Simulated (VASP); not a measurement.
# SnS2 (P-3m1) in VASP: single point with PBE

Aim: the single point of SnS2 with PBE.

Everything below comes from runs of VASP 6.6.1. Logs are shortened: lines on timing, memory, paths and dates and some standing lists are left out, and cuts for length are marked.

**1. The cell of the first run**

Symmetry: P-3m1, No. 164, trigonal system. Conventional cell: a = 3.703 Å, b = 3.703 Å, c = 6.828 Å, α = 90.00°, β = 90.00°, γ = 120.00°. Sn (site symmetry -3m) has 6 S at 2.60 Å within 3.4 Å. S (site symmetry 3m) has 3 Sn at 2.60 Å within 3.4 Å.

**2. Single point, PBE**

Input file INCAR:

```
SYSTEM = SnS2
PREC = Accurate ; ENCUT = 500
EDIFF = 1E-6 ; ISMEAR = 0
SIGMA = 0.01 ; LREAL = Auto
LASPH = .TRUE. ; NELM = 120
ALGO = Normal ; ISIF = 2
LWAVE = .FALSE. ; LCHARG = .FALSE.
GGA = PE ; NBANDS = 238
GGA_COMPAT = .FALSE.
```

Input file KPOINTS:

```
Automatic mesh
0
G
  1 1 1
  0 0 0
```

Input file POSCAR:

```
SnS2
1.0
    1.8515624568     -9.6210007457      6.8276761257
    9.2578122841      3.2070002486     -6.8276761257
   -1.8515624568      9.6210007457      6.8276761257
Sn S
16 32
Direct
    0.7500000000      0.1250000000      0.3750000000
    0.0000000000      0.0000000000      0.0000000000
    0.5000000000      0.0000000000      0.5000000000
    0.5000000000      0.5000000000      0.0000000000
    0.2500000000      0.3750000000      0.1250000000
    0.7500000000      0.3750000000      0.6250000000
    0.0000000000      0.2500000000      0.2500000000
    0.5000000000      0.2500000000      0.7500000000
    0.2500000000      0.1250000000      0.8750000000
    0.7500000000      0.8750000000      0.1250000000
    0.5000000000      0.7500000000      0.2500000000
    0.2500000000      0.6250000000      0.3750000000
    0.7500000000      0.6250000000      0.8750000000
    0.0000000000      0.5000000000      0.5000000000
    0.2500000000      0.8750000000      0.6250000000
    0.0000000000      0.7500000000      0.7500000000
    0.7748916614      0.1666666667      0.6082249947
    0.0248916614      0.0416666667      0.2332249947
    0.5248916614      0.0416666667      0.7332249947
    0.5248916614      0.5416666667      0.2332249947
    0.2748916614      0.4166666667      0.3582249947
    0.7748916614      0.4166666667      0.8582249947
    0.0248916614      0.2916666667      0.4832249947
    0.5248916614      0.2916666667      0.9832249947
    0.2748916614      0.1666666667      0.1082249947
    0.7748916614      0.9166666667      0.3582249947
    0.5248916614      0.7916666667      0.4832249947
    0.2748916614      0.6666666667      0.6082249947
    0.7748916614      0.6666666667      0.1082249947
    0.0248916614      0.5416666667      0.7332249947
    0.2748916614      0.9166666667      0.8582249947
    0.0248916614      0.7916666667      0.9832249947
    0.2251083386      0.3333333333      0.8917750053
    0.4751083386      0.2083333333      0.5167750053
    0.9751083386      0.2083333333      0.0167750053
    0.9751083386      0.7083333333      0.5167750053
    0.7251083386      0.5833333333      0.6417750053
    0.2251083386      0.5833333333      0.1417750053
    0.4751083386      0.4583333333      0.7667750053
    0.9751083386      0.4583333333      0.2667750053
    0.7251083386      0.3333333333      0.3917750053
    0.2251083386      0.0833333333      0.6417750053
    0.9751083386      0.9583333333      0.7667750053
    0.7251083386      0.8333333333      0.8917750053
    0.2251083386      0.8333333333      0.3917750053
    0.4751083386      0.7083333333      0.0167750053
    0.7251083386      0.0833333333      0.1417750053
    0.4751083386      0.9583333333      0.2667750053
```

Potentials or basis: VASP PAW PBE potentials, release 64 (Sn_d, S).

Launch:

```bash
cat potpaw_PBE.64/Sn_d/POTCAR potpaw_PBE.64/S/POTCAR > POTCAR
mpirun -np 1 vasp_gam > vasp.out
```

OUTCAR:

```text
SYSTEM = SnS2
   PREC = Accurate
   ENCUT = 500
   EDIFF = 1E-6
   ISMEAR = 0
   LREAL = Auto
   LASPH = .TRUE.
   NELM = 120
   ISIF = 2
   GGA = PE

 ion  position               nearest neighbor table
   1  0.750  0.125  0.375-  17 2.60  47 2.60  41 2.60  26 2.60  23 2.60  48 2.60   3 3.70   7 3.70
                             6 3.70  10 3.70  11 3.70  14 3.70
   2  0.000  0.000  0.000-  18 2.60  43 2.60  35 2.60  32 2.60  25 2.60  44 2.60   9 3.70  10 3.70
                             7 3.70  16 3.70  13 3.70   5 3.70
   3  0.500  0.000  0.500-  19 2.60  48 2.60  34 2.60  27 2.60  45 2.60  17 2.60   1 3.70  15 3.70
                            11 3.70   8 3.70  12 3.70   6 3.70
   4  0.500  0.500  0.000-  20 2.60  39 2.60  24 2.60  46 2.60  29 2.60  33 2.60   5 3.70  13 3.70
                            11 3.70   8 3.70   9 3.70  10 3.70
   5  0.250  0.375  0.125-  21 2.60  33 2.60  25 2.60  38 2.60  35 2.60  20 2.60   4 3.70   7 3.70
                             9 3.70  12 3.70  11 3.70   2 3.70
   6  0.750  0.375  0.625-  22 2.60  41 2.60  37 2.60  17 2.60  30 2.60  34 2.60   8 3.70  14 3.70
                            13 3.70   1 3.70   3 3.70  16 3.70
   7  0.000  0.250  0.250-  23 2.60  35 2.60  18 2.60  40 2.60  21 2.60  47 2.60   1 3.70   5 3.70
                             2 3.70  14 3.70  12 3.70  10 3.70
   8  0.500  0.250  0.750-  24 2.60  34 2.60  19 2.60  39 2.60  22 2.60  42 2.60   6 3.70   9 3.70
                             3 3.70   4 3.70  13 3.70  15 3.70
   9  0.250  0.125  0.875-  25 2.60  42 2.60  33 2.60  31 2.60  24 2.60  43 2.60   2 3.70   8 3.70
                             5 3.70  15 3.70   4 3.70  16 3.70
  10  0.750  0.875  0.125-  26 2.60  44 2.60  29 2.60  47 2.60  46 2.60  18 2.60   2 3.70  11 3.70
                             1 3.70  13 3.70   4 3.70   7 3.70
  11  0.500  0.750  0.250-  27 2.60  46 2.60  20 2.60  48 2.60  26 2.60  38 2.60  10 3.70  12 3.70
                             3 3.70   4 3.70   1 3.70   5 3.70
[... 40 lines left out ...]
  47  0.725  0.083  0.142-   1 2.60  10 2.60   7 2.60
  48  0.475  0.958  0.267-   3 2.60  11 2.60   1 2.60

  LATTYP: Found a body centered orthorhombic cell.
 ALAT       =    12.8280009943
 B/A-ratio  =     1.0644957275
 C/A-ratio  =     1.1547005384

  Lattice vectors:

 A1 = (  -9.2578122841,  -3.2070002486,   6.8276761257)
 A2 = (   1.8515624568,  -9.6210007457,  -6.8276761257)
 A3 = (   9.2578122841,   3.2070002486,   6.8276761257)

Analysis of symmetry for initial positions (statically):
=====================================================================
 Subroutine PRICEL returns following result:

  LATTYP: Found a hexagonal cell.
 ALAT       =     3.7031249136
 C/A-ratio  =     1.8437606845

  Lattice vectors:

 A1 = (   1.8515624568,   3.2070002486,   0.0000000000)
 A2 = (  -3.7031249136,  -0.0000000000,   0.0000000000)
 A3 = (   0.0000000000,   0.0000000000,   6.8276761257)

  16 primitive cells build up your supercell.

 Routine SETGRP: Setting up the symmetry group for a
 body centered orthorhombic supercell.

 Subroutine GETGRP returns: Found  4 space group operations
 (whereof  4 operations were pure point group operations)
 out of a pool of  8 trial point group operations.

The static configuration has the point symmetry C_2h.

Analysis of symmetry for dynamics (positions and initial velocities):
=====================================================================
 Subroutine PRICEL returns following result:

  LATTYP: Found a hexagonal cell.
 ALAT       =     3.7031249136
 C/A-ratio  =     1.8437606845

  Lattice vectors:

 A1 = (   1.8515624568,   3.2070002486,   0.0000000000)
 A2 = (  -3.7031249136,  -0.0000000000,   0.0000000000)
 A3 = (   0.0000000000,   0.0000000000,   6.8276761257)

  16 primitive cells build up your supercell.

 Routine SETGRP: Setting up the symmetry group for a
 body centered orthorhombic supercell.

 Subroutine GETGRP returns: Found  4 space group operations
 (whereof  4 operations were pure point group operations)
 out of a pool of  8 trial point group operations.

The dynamic configuration has the point symmetry C_2h.

 Subroutine INISYM returns: Found  4 space group operations
 (whereof  4 operations are pure point group operations),
 and found    16 'primitive' translations

----------------------------------------------------------------------------------------

                                     Primitive cell

  volume of cell :      81.0850

  direct lattice vectors                    reciprocal lattice vectors
     1.851562457  3.207000249  0.000000000    -0.000000000  0.311817874 -0.000000000
    -3.703124914 -0.000000000  0.000000000    -0.270042200  0.155908937 -0.000000000
     0.000000000  0.000000000  6.827676126     0.000000000  0.000000000  0.146462718

  length of vectors
     3.703124914  3.703124914  6.827676126     0.311817874  0.311817874  0.146462718

  position of ions in fractional coordinates (direct lattice)
     1.000000000  1.000000000  0.000000000
     0.666666667  0.333333333  0.216449989
     0.333333333  0.666666667  0.783550011

  ion indices of the primitive-cell ions
   primitive index   ion index
                 1           1
                 2          26
                 3          41

----------------------------------------------------------------------------------------

 KPOINTS: Automatic mesh

Automatic generation of k-mesh.
 Grid dimensions read from file:
 generate k-points for:    1    1    1

 Generating k-lattice:

  Cartesian coordinates                     Fractional coordinates (reciprocal lattice)
     0.067510550 -0.038977234  0.073231359     1.000000000 -0.000000000  0.000000000
     0.101265825  0.019488617  0.000000000     0.000000000  1.000000000  0.000000000
     0.033755275  0.058465851  0.073231359     0.000000000  0.000000000  1.000000000

  Length of vectors
     0.106956678  0.103124069  0.099601738

  Shift w.r.t. Gamma in fractional coordinates (k-lattice)
     0.000000000  0.000000000  0.000000000

 Subroutine IBZKPT returns following result:
 ===========================================

 Found      1 irreducible k-points:

 Following reciprocal coordinates:
            Coordinates               Weight
  0.000000  0.000000  0.000000      1.000000
   k-points           NKPTS =      1   k-points in BZ     NKDIM =      1   number of bands    NBANDS=    238
   number of dos      NEDOS =    301   number of ions     NIONS =     48
   total plane-waves  NPLWV = 729000
   dimension x,y,z NGX =    90 NGY =   90 NGZ =   90
   dimension x,y,z NGXF=   180 NGYF=  180 NGZF=  180
   ions per type =              16  32
   NGX,Y,Z   is equivalent  to a cutoff of  12.53, 12.53, 12.53 a.u.
   NGXF,Y,Z  is equivalent  to a cutoff of  25.06, 25.06, 25.06 a.u.
 SYSTEM =  SnS2
   PREC   = accura    normal or accurate (medium, high low for compatibility)
   ISTART =      0    job   : 0-new  1-cont  2-samecut
   ICHARG =      2    charge: 1-file 2-atom 10-const
   ISPIN  =      1    spin polarized calculation?
   LNONCOLLINEAR =      F non collinear calculations
   LSORBIT =      F    spin-orbit coupling
   LASPH  =      T    aspherical Exc in radial PAW
   ENCUT  =  500.0 eV  36.75 Ry    6.06 a.u.  21.77 21.77 21.77*2*pi/ulx,y,z
   NELM   =    120;   NELMIN=  2; NELMDL= -5     # of ELM steps
   EDIFF  = 0.1E-05   stopping-criterion for ELM
   LREAL  =      T    real-space projection
   EDIFFG = 0.1E-04   stopping-criterion for IOM
   NSW    =      0    number of steps for IOM
   IBRION =     -1    ionic relax: 0-MD 1-quasi-New 2-CG
   NFREE  =      0    steps in history (QN), initial steepest desc. (CG)
   ISIF   =      2    stress and relaxation
   ISYM   =      2    0-nonsym 1-usesym 2-fastsym
   POTIM  = 0.5000    time-step for ionic-motion
   TEBEG  =    0.0;   TEEND  =   0.0 temperature during run
   PSTRESS=    0.0 pullay stress
   NELECT =     416.0000    total number of electrons
   NUPDOWN=      -1.0000    fix difference up-down
   EMIN   =  10.00;   EMAX   =-10.00  energy-range for DOS
   EFERMI =   0.00;   METHOD = LEGACY
   ISMEAR =     0;   SIGMA  =   0.01  broadening in eV -4-tet -1-fermi 0-gaus
   EFERMI_NEDOS =   21; number of points for ismear=-14 and -15
   IALGO  =     38    algorithm
   IMIX   =      4    mixing-type and parameters
     AMIX     =   0.40;   BMIX     =  1.00
     AMIX_MAG =   1.60;   BMIX_MAG =  1.00
  volume/ion in A,a.u.               =      27.03       182.40
  Fermi-wavevector in a.u.,A,eV,Ry     =   1.120519  2.117474 17.082967  1.255563
  Thomas-Fermi vector in A             =   2.257166
   LORBIT       =      0    0 simple, 1 ext, 2 COOP (PROOUT), +10 PAW based schemes
   GGA     = PE    functional components
   LHFCALC =     F    Hartree Fock is set to
   AEXX    =    0.0000 exact exchange contribution
   IVDW    =     0    specifies the selected vdW correction
   LEPSILON=     F    determine dielectric tensor
   LRPA    =     F    only Hartree local field effects (RPA)
 non-spin polarized calculation
 Gauss-broadening in eV      SIGMA  =   0.01
  energy-cutoff  :      500.00
  volume of cell :     1297.36
 maximum number of plane-waves:     16461
 NGX is ok and might be reduce to    90
   NGX = 43   NGY = 43   NGZ = 43

 number of electron     415.9999967 magnetization

 Free energy of the ion-electron system (eV)
  ---------------------------------------------------
  ext. energy  EPLUGINS =         0.00000000
  ---------------------------------------------------
  free energy    TOTEN  =      -210.87811997 eV

  energy without entropy =     -210.87811997  energy(sigma->0) =     -210.87811997

 E-fermi :   2.6705     XC(G=0):  -8.5722

 val. band max:        2.5901770301   @ k =   0.0000   0.0000   0.0000
 cond. band min:       4.2074695840   @ k =   0.0000   0.0000   0.0000
 fundamental gap:      1.6172925539
 Fermi energy:         2.6705103247

 k-point     1 :       0.0000    0.0000    0.0000
  band No.  band energies     occupation
      1     -18.1435      2.00000
      2     -18.1435      2.00000
      3     -18.1426      2.00000
      4     -18.1164      2.00000
      5     -18.1164      2.00000
      6     -18.1164      2.00000
[... 212 lines left out ...]
    219       5.2648      0.00000
    220       5.2648      0.00000
 [bands above 220 left out]

------------------------ aborting loop because EDIFF is reached ----------------------------------------

  FORCE on cell =-STRESS in cart. coord.  units (eV):
  Direction    XX          YY          ZZ          XY          YZ          ZX
  --------------------------------------------------------------------------------------
  -------------------------------------------------------------------------------------
  Total       -0.1416360      0.9799641     -1.4821694      0.9713342     -0.0294351      0.0509828
  in kB       -0.1749138      1.2102094     -1.8304092      1.1995519     -0.0363509      0.0629614
  external PRESSURE =      -0.2650379 kB  Pullay stress =       0.0000000 kB

 VOLUME and BASIS-vectors are now :
 -----------------------------------------------------------------------------
  energy-cutoff  :      500.00
  volume of cell :     1297.36
      direct lattice vectors                 reciprocal lattice vectors
     1.851562457 -9.621000746  6.827676126     0.067510550 -0.038977234  0.073231359
     9.257812284  3.207000249 -6.827676126     0.101265825  0.019488617  0.000000000
    -1.851562457  9.621000746  6.827676126     0.033755275  0.058465851  0.073231359

 POSITION                                       TOTAL-FORCE (eV/Angst)
 -----------------------------------------------------------------------------------
      1.85156     -3.20700      6.82768        -0.000000     -0.000000     -0.000000
      0.00000      0.00000      0.00000        -0.000000     -0.000000     -0.000000
      0.00000      0.00000      6.82768         0.000000     -0.000000     -0.000000
      5.55469     -3.20700      0.00000        -0.000000     -0.000000     -0.000000
      3.70312      0.00000      0.00000        -0.000000     -0.000000     -0.000000
      3.70312      0.00000      6.82768         0.000000     -0.000000     -0.000000
[... 40 lines left out ...]
      1.85156     -5.34500      5.34983        -0.000461      0.000266      0.049996
      9.25781      1.06900     -1.47785        -0.000461      0.000266      0.049996
 -----------------------------------------------------------------------------------
    total drift:                               -0.000000      0.000000     -0.000000

  FREE ENERGIE OF THE ION-ELECTRON SYSTEM (eV)
  ---------------------------------------------------
  free  energy   TOTEN  =      -210.8781199736 eV

  energy  without entropy=     -210.8781199736  energy(sigma->0) =     -210.87811997
```

Run time: 15 min. Hardware: 1 thread of Oxide Virtual Turin-like, shared host; peak memory 1.2 GiB.

Results:

- Free energy: -210.8781 eV
- Pressure: 0.0 GPa
- Largest force: 0.050 eV/Å
- Band gap on the k mesh: 1.62 eV

Forces on the atoms (eV/Å):
```
Sn   0.000  0.000  0.000
Sn   0.000  0.000  0.000
Sn   0.000  0.000  0.000
Sn   0.000  0.000  0.000
Sn   0.000  0.000  0.000
Sn   0.000  0.000  0.000
Sn   0.000  0.000  0.000
Sn   0.000  0.000  0.000
Sn   0.000  0.000  0.000
Sn   0.000  0.000  0.000
Sn   0.000  0.000  0.000
Sn   0.000  0.000  0.000
Sn   0.000  0.000  0.000
Sn   0.000  0.000  0.000
Sn   0.000  0.000  0.000
Sn   0.000  0.000  0.000
S    0.000  0.000 -0.050
S    0.000  0.000 -0.050
S    0.000  0.000 -0.050
S    0.000  0.000 -0.050
S    0.000  0.000 -0.050
S    0.000  0.000 -0.050
S    0.000  0.000 -0.050
S    0.000  0.000 -0.050
S    0.000  0.000 -0.050
S    0.000  0.000 -0.050
S    0.000  0.000 -0.050
S    0.000  0.000 -0.050
S    0.000  0.000 -0.050
S    0.000  0.000 -0.050
S    0.000  0.000 -0.050
S    0.000  0.000 -0.050
S    0.000  0.000  0.050
S    0.000  0.000  0.050
S    0.000  0.000  0.050
S    0.000  0.000  0.050
S    0.000  0.000  0.050
S    0.000  0.000  0.050
S    0.000  0.000  0.050
S    0.000  0.000  0.050
S    0.000  0.000  0.050
S    0.000  0.000  0.050
S    0.000  0.000  0.050
S    0.000  0.000  0.050
S    0.000  0.000  0.050
S    0.000  0.000  0.050
S    0.000  0.000  0.050
S    0.000  0.000  0.050
```

Caveat: the k points lie up to 0.65 Å⁻¹ apart; spin-orbit coupling is left out, which moves the levels of the heavy elements. A k mesh can miss the band edges.
